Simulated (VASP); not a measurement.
# K2H (P6/mmm) in VASP: single point with PBE

Aim: the single point of K2H with PBE.

Everything below comes from runs of VASP 6.6.1. Logs are shortened: lines on timing, memory, paths and dates and some standing lists are left out, and cuts for length are marked.

### Step 1. The cell of the first run

The structure is hexagonal, space group P6/mmm (No. 191). The conventional cell has a = 4.301 Å, b = 4.301 Å, c = 4.644 Å, α = 90.00°, β = 90.00°, γ = 120.00°. K (site symmetry -6m2) has 3 K at 2.48 Å and 6 H at 3.40 Å within 3.4 Å. Within 4.7 Å of H (site symmetry 6/mmm) lie 12 K at 3.40 Å and 8 H at 4.30 to 4.64 Å.

### Step 2. Single point, PBE

Contents of INCAR:

```
PREC     = Accurate       # precision mode
ENCUT    = 500            # plane-wave cutoff, eV
EDIFF    = 1E-6           # SCF threshold, eV
ISMEAR   = 0              # smearing method
SIGMA    = 0.1            # smearing width, eV
LREAL    = False          # projectors in reciprocal space
LASPH    = True           # aspherical terms in the spheres
NELM     = 120            # most SCF steps
ALGO     = Normal         # electronic algorithm
ISIF     = 2              # what is computed and relaxed
LWAVE    = False          # write WAVECAR
LCHARG   = False          # write CHGCAR
GGA      = PE             # functional
NBANDS   = 16             # bands
GGA_COMPAT= False
```

Contents of KPOINTS:

```
regular mesh
0
Gamma
  6 6 4
```

Contents of POSCAR:

```
K2H
1.0
    4.3012605061      0.0000000000      0.0000000000
   -2.1506302530      3.7250008666      0.0000000000
    0.0000000000      0.0000000000      4.6442181544
K H
2 1
Direct
    0.3333333333      0.6666666667      0.5000000000
    0.6666666667      0.3333333333      0.5000000000
    0.0000000000      0.0000000000      0.0000000000
```

Potentials or basis: VASP PAW PBE potentials, release 64 (K_sv, H).

Run with:

```console
$ cat potpaw_PBE.64/K_sv/POTCAR potpaw_PBE.64/H/POTCAR > POTCAR
$ mpirun -np 1 vasp_std > vasp.out
```

OUTCAR:

```text
PREC = Accurate
   ENCUT = 500
   EDIFF = 1E-6
   ISMEAR = 0
   LREAL = False
   LASPH = True
   NELM = 120
   ISIF = 2
   GGA = PE

 ion  position               nearest neighbor table
   1  0.333  0.667  0.500-   2 2.48   2 2.48   2 2.48
   2  0.667  0.333  0.500-   1 2.48   1 2.48   1 2.48
   3  0.000  0.000  0.000-

  LATTYP: Found a hexagonal cell.
 ALAT       =     4.3012605061
 C/A-ratio  =     1.0797342193

  Lattice vectors:

 A1 = (   4.3012605061,   0.0000000000,   0.0000000000)
 A2 = (  -2.1506302530,   3.7250008666,   0.0000000000)
 A3 = (   0.0000000000,   0.0000000000,   4.6442181544)

Analysis of symmetry for initial positions (statically):
=====================================================================
 Subroutine PRICEL returns:
 Original cell was already a primitive cell.

 Routine SETGRP: Setting up the symmetry group for a
 hexagonal supercell.

 Subroutine GETGRP returns: Found 24 space group operations
 (whereof 24 operations were pure point group operations)
 out of a pool of 24 trial point group operations.

The static configuration has the point symmetry D_6h.

Analysis of symmetry for dynamics (positions and initial velocities):
=====================================================================
 Subroutine PRICEL returns:
 Original cell was already a primitive cell.

 Routine SETGRP: Setting up the symmetry group for a
 hexagonal supercell.

 Subroutine GETGRP returns: Found 24 space group operations
 (whereof 24 operations were pure point group operations)
 out of a pool of 24 trial point group operations.

The dynamic configuration has the point symmetry D_6h.

 Subroutine INISYM returns: Found 24 space group operations
 (whereof 24 operations are pure point group operations),
 and found     1 'primitive' translations

----------------------------------------------------------------------------------------

                                     Primitive cell

  volume of cell :      74.4106

  direct lattice vectors                    reciprocal lattice vectors
     4.301260506  0.000000000  0.000000000     0.232489987  0.134228157  0.000000000
    -2.150630253  3.725000867  0.000000000     0.000000000  0.268456313  0.000000000
     0.000000000  0.000000000  4.644218154     0.000000000  0.000000000  0.215321496

  length of vectors
     4.301260506  4.301260506  4.644218154     0.268456313  0.268456313  0.215321496

  position of ions in fractional coordinates (direct lattice)
     0.333333333  0.666666667  0.500000000
     0.666666667  0.333333333  0.500000000
     0.000000000  0.000000000  0.000000000

  ion indices of the primitive-cell ions
   primitive index   ion index
                 1           1
                 2           2
                 3           3

----------------------------------------------------------------------------------------

 KPOINTS: regular mesh

Automatic generation of k-mesh.
 Grid dimensions read from file:
 generate k-points for:    6    6    4

 Generating k-lattice:

  Cartesian coordinates                     Fractional coordinates (reciprocal lattice)
     0.038748331  0.022371359  0.000000000     0.166666667  0.000000000  0.000000000
     0.000000000  0.044742719  0.000000000     0.000000000  0.166666667  0.000000000
     0.000000000  0.000000000  0.053830374     0.000000000  0.000000000  0.250000000

  Length of vectors
     0.044742719  0.044742719  0.053830374

  Shift w.r.t. Gamma in fractional coordinates (k-lattice)
     0.000000000  0.000000000  0.000000000

 Subroutine IBZKPT returns following result:
 ===========================================

 Found     21 irreducible k-points:

 Following reciprocal coordinates:
            Coordinates               Weight
  0.000000  0.000000  0.000000      1.000000
  0.166667  0.000000  0.000000      6.000000
  0.333333 -0.000000  0.000000      6.000000
  0.500000  0.000000  0.000000      3.000000
  0.166667  0.166667  0.000000      6.000000
  0.333333  0.166667  0.000000     12.000000
[... 13 lines left out ...]
  0.333333  0.166667  0.500000     12.000000
  0.333333  0.333333  0.500000      2.000000
   k-points           NKPTS =     21   k-points in BZ     NKDIM =     21   number of bands    NBANDS=     16
   number of dos      NEDOS =    301   number of ions     NIONS =      3
   total plane-waves  NPLWV =  36864
   dimension x,y,z NGX =    32 NGY =   32 NGZ =   36
   dimension x,y,z NGXF=    64 NGYF=   64 NGZF=   72
   ions per type =               2   1
   NGX,Y,Z   is equivalent  to a cutoff of  12.37, 12.37, 12.89 a.u.
   NGXF,Y,Z  is equivalent  to a cutoff of  24.74, 24.74, 25.77 a.u.
 SYSTEM =  unknown system
   PREC   = accura    normal or accurate (medium, high low for compatibility)
   ISTART =      0    job   : 0-new  1-cont  2-samecut
   ICHARG =      2    charge: 1-file 2-atom 10-const
   ISPIN  =      1    spin polarized calculation?
   LNONCOLLINEAR =      F non collinear calculations
   LSORBIT =      F    spin-orbit coupling
   LASPH  =      T    aspherical Exc in radial PAW
   ENCUT  =  500.0 eV  36.75 Ry    6.06 a.u.   7.84  7.84  8.47*2*pi/ulx,y,z
   NELM   =    120;   NELMIN=  2; NELMDL= -5     # of ELM steps
   EDIFF  = 0.1E-05   stopping-criterion for ELM
   LREAL  =      F    real-space projection
[... 7 lines left out ...]
   TEBEG  =    0.0;   TEEND  =   0.0 temperature during run
   PSTRESS=    0.0 pullay stress
   NELECT =      19.0000    total number of electrons
   NUPDOWN=      -1.0000    fix difference up-down
   EMIN   =  10.00;   EMAX   =-10.00  energy-range for DOS
   EFERMI =   0.00;   METHOD = LEGACY
   ISMEAR =     0;   SIGMA  =   0.10  broadening in eV -4-tet -1-fermi 0-gaus
   EFERMI_NEDOS =   21; number of points for ismear=-14 and -15
   IALGO  =     38    algorithm
   IMIX   =      4    mixing-type and parameters
     AMIX     =   0.40;   BMIX     =  1.00
     AMIX_MAG =   1.60;   BMIX_MAG =  1.00
  volume/ion in A,a.u.               =      24.80       167.38
  Fermi-wavevector in a.u.,A,eV,Ry     =   1.038599  1.962667 14.676432  1.078687
  Thomas-Fermi vector in A             =   2.173090
   LORBIT       =      0    0 simple, 1 ext, 2 COOP (PROOUT), +10 PAW based schemes
   GGA     = PE    functional components
   LHFCALC =     F    Hartree Fock is set to
   AEXX    =    0.0000 exact exchange contribution
   IVDW    =     0    specifies the selected vdW correction
   LEPSILON=     F    determine dielectric tensor
   LRPA    =     F    only Hartree local field effects (RPA)
 non-spin polarized calculation
 Gauss-broadening in eV      SIGMA  =   0.10
  energy-cutoff  :      500.00
  volume of cell :       74.41
 maximum number of plane-waves:      1908
 NGX is ok and might be reduce to    32

 number of electron      19.0000002 magnetization

 Free energy of the ion-electron system (eV)
  ---------------------------------------------------
  ext. energy  EPLUGINS =         0.00000000
  ---------------------------------------------------
  free energy    TOTEN  =        -1.41333916 eV

  energy without entropy =       -1.40112107  energy(sigma->0) =       -1.40723011

 E-fermi :   2.4285     XC(G=0):  -7.7151

 val. band max:        2.3912254881   @ k =   0.0000   0.0000   0.2500
 cond. band min:       2.5526214436   @ k =   0.3333  -0.0000   0.0000
 fundamental gap:      0.1613959555
 Fermi energy:         2.4284775517

 k-point     1 :       0.0000    0.0000    0.0000
  band No.  band energies     occupation
      1     -32.0928      2.00000
      2     -30.4727      2.00000
      3     -16.3189      2.00000
      4     -16.3189      2.00000
      5     -15.2423      2.00000
      6     -14.0298      2.00000
[... 8 lines left out ...]
     15       5.7043      0.00000
     16       6.5595      0.00000

 k-point     2 :       0.1667    0.0000    0.0000
  band No.  band energies     occupation
      1     -32.0089      2.00000
      2     -30.5835      2.00000
      3     -16.4058      2.00000
      4     -16.1856      2.00000
      5     -15.1746      2.00000
      6     -14.1064      2.00000
[... 8 lines left out ...]
     15       5.4893      0.00000
     16       6.3634      0.00000

 k-point     3 :       0.3333   -0.0000    0.0000
  band No.  band energies     occupation
      1     -31.7869      2.00000
      2     -30.8585      2.00000
      3     -16.5610      2.00000
      4     -15.8961      2.00000
      5     -14.9977      2.00000
      6     -14.3007      2.00000
[... 8 lines left out ...]
     15       5.2101      0.00000
     16       5.7768      0.00000

 k-point     4 :       0.5000    0.0000    0.0000
  band No.  band energies     occupation
      1     -31.6024      2.00000
      2     -31.0690      2.00000
      3     -16.6313      2.00000
      4     -15.7339      2.00000
      5     -14.8534      2.00000
      6     -14.4537      2.00000
[... 8 lines left out ...]
     15       5.4197      0.00000
     16       6.5311      0.00000

 k-point     5 :       0.1667    0.1667    0.0000
  band No.  band energies     occupation
      1     -31.8529      2.00000
      2     -30.7792      2.00000
      3     -16.5670      2.00000
      4     -15.9046      2.00000
      5     -15.0500      2.00000
      6     -14.2440      2.00000
[... 8 lines left out ...]
     15       5.4031      0.00000
     16       5.7883      0.00000

 k-point     6 :       0.3333    0.1667    0.0000
  band No.  band energies     occupation
      1     -31.6029      2.00000
      2     -31.0685      2.00000
      3     -16.7253      2.00000
      4     -15.5097      2.00000
      5     -14.8541      2.00000
      6     -14.4528      2.00000
[... 8 lines left out ...]
     15       5.6726      0.00000
     16       6.2365      0.00000

 k-point     7 :       0.3333    0.3333    0.0000
  band No.  band energies     occupation
      1     -31.3421      2.00000
      2     -31.3421      2.00000
      3     -16.8319      2.00000
      4     -14.8515      2.00000
      5     -14.8515      2.00000
      6     -14.6555      2.00000
[... 8 lines left out ...]
     15       6.2952      0.00000
     16       6.5660      0.00000

 k-point     8 :       0.0000    0.0000    0.2500
  band No.  band energies     occupation
      1     -32.0919      2.00000
      2     -30.4722      2.00000
      3     -16.3174      2.00000
      4     -16.3174      2.00000
      5     -15.2713      2.00000
      6     -14.0393      2.00000
[... 8 lines left out ...]
     15       5.8482      0.00000
     16       7.1063      0.00000

 k-point     9 :       0.1667    0.0000    0.2500
  band No.  band energies     occupation
      1     -32.0081      2.00000
      2     -30.5830      2.00000
      3     -16.4042      2.00000
      4     -16.1840      2.00000
      5     -15.2021      2.00000
      6     -14.1168      2.00000
[... 8 lines left out ...]
     15       5.6292      0.00000
     16       6.9383      0.00000
[... 115 lines left out ...]
 k-point    16 :       0.1667    0.0000    0.5000
  band No.  band energies     occupation
      1     -32.0072      2.00000
      2     -30.5825      2.00000
      3     -16.4026      2.00000
      4     -16.1824      2.00000
      5     -15.2294      2.00000
      6     -14.1272      2.00000
[... 8 lines left out ...]
     15       5.7681      0.00000
     16       5.9318      0.00000

 k-point    17 :       0.3333   -0.0000    0.5000
  band No.  band energies     occupation
      1     -31.7853      2.00000
      2     -30.8574      2.00000
      3     -16.5574      2.00000
      4     -15.8915      2.00000
      5     -15.0452      2.00000
      6     -14.3268      2.00000
[... 8 lines left out ...]
     15       5.6501      0.00000
     16       6.3095      0.00000

 k-point    18 :       0.5000    0.0000    0.5000
  band No.  band energies     occupation
      1     -31.6009      2.00000
      2     -31.0678      2.00000
      3     -16.6274      2.00000
      4     -15.7278      2.00000
      5     -14.8950      2.00000
      6     -14.4847      2.00000
[... 8 lines left out ...]
     15       5.9910      0.00000
     16       6.6113      0.00000

 k-point    19 :       0.1667    0.1667    0.5000
  band No.  band energies     occupation
      1     -31.8513      2.00000
      2     -30.7782      2.00000
      3     -16.5629      2.00000
      4     -15.9012      2.00000
      5     -15.0997      2.00000
      6     -14.2685      2.00000
[... 8 lines left out ...]
     15       5.7033      0.00000
     16       6.1321      0.00000

 k-point    20 :       0.3333    0.1667    0.5000
  band No.  band energies     occupation
      1     -31.6014      2.00000
      2     -31.0672      2.00000
      3     -16.7203      2.00000
      4     -15.5057      2.00000
      5     -14.8962      2.00000
      6     -14.4832      2.00000
[... 8 lines left out ...]
     15       5.7260      0.00000
     16       6.7223      0.00000

 k-point    21 :       0.3333    0.3333    0.5000
  band No.  band energies     occupation
      1     -31.3407      2.00000
      2     -31.3407      2.00000
      3     -16.8260      2.00000
      4     -14.8485      2.00000
      5     -14.8485      2.00000
      6     -14.6914      2.00000
[... 8 lines left out ...]
     15       6.5811      0.00000
     16       7.0113      0.00000

------------------------ aborting loop because EDIFF is reached ----------------------------------------

  FORCE on cell =-STRESS in cart. coord.  units (eV):
  Direction    XX          YY          ZZ          XY          YZ          ZX
  --------------------------------------------------------------------------------------
  -------------------------------------------------------------------------------------
  Total        7.6376276      7.6376276     -2.1694561      0.0000000      0.0000000      0.0000000
  in kB      164.4501702    164.4501702    -46.7118124      0.0000000      0.0000000      0.0000000
  external PRESSURE =      94.0628427 kB  Pullay stress =       0.0000000 kB

 VOLUME and BASIS-vectors are now :
 -----------------------------------------------------------------------------
  energy-cutoff  :      500.00
  volume of cell :       74.41
      direct lattice vectors                 reciprocal lattice vectors
     4.301260506  0.000000000  0.000000000     0.232489987  0.134228157  0.000000000
    -2.150630253  3.725000867  0.000000000     0.000000000  0.268456313  0.000000000
     0.000000000  0.000000000  4.644218154     0.000000000  0.000000000  0.215321496

 POSITION                                       TOTAL-FORCE (eV/Angst)
 -----------------------------------------------------------------------------------
     -0.00000      2.48333      2.32211        -0.000000     -0.000000      0.000000
      2.15063      1.24167      2.32211         0.000000     -0.000000     -0.000000
      0.00000      0.00000      0.00000        -0.000000      0.000000      0.000000
 -----------------------------------------------------------------------------------
    total drift:                               -0.000000      0.000000     -0.000000

  FREE ENERGIE OF THE ION-ELECTRON SYSTEM (eV)
  ---------------------------------------------------
  free  energy   TOTEN  =        -1.4133391568 eV

  energy  without entropy=       -1.4011210677  energy(sigma->0) =       -1.40723011
```

Wall time 18 s (1 thread of Intel Xeon 8481C, shared host); peak memory 0.19 GiB.

Results:

- Free energy: -1.4133 eV
- Pressure: 9.4 GPa
- Band gap on the k mesh: zero (an odd number of electrons rules out a gap without spin polarisation)

Stress tensor (GPa, compression positive):
```
16.45  0.00  0.00
 0.00 16.45  0.00
 0.00  0.00 -4.67
```

Caveat: the stress differs along the axes, from -5 to 16 GPa.

The gap in the log of VASP goes by the Fermi energy; the results here count the filled bands.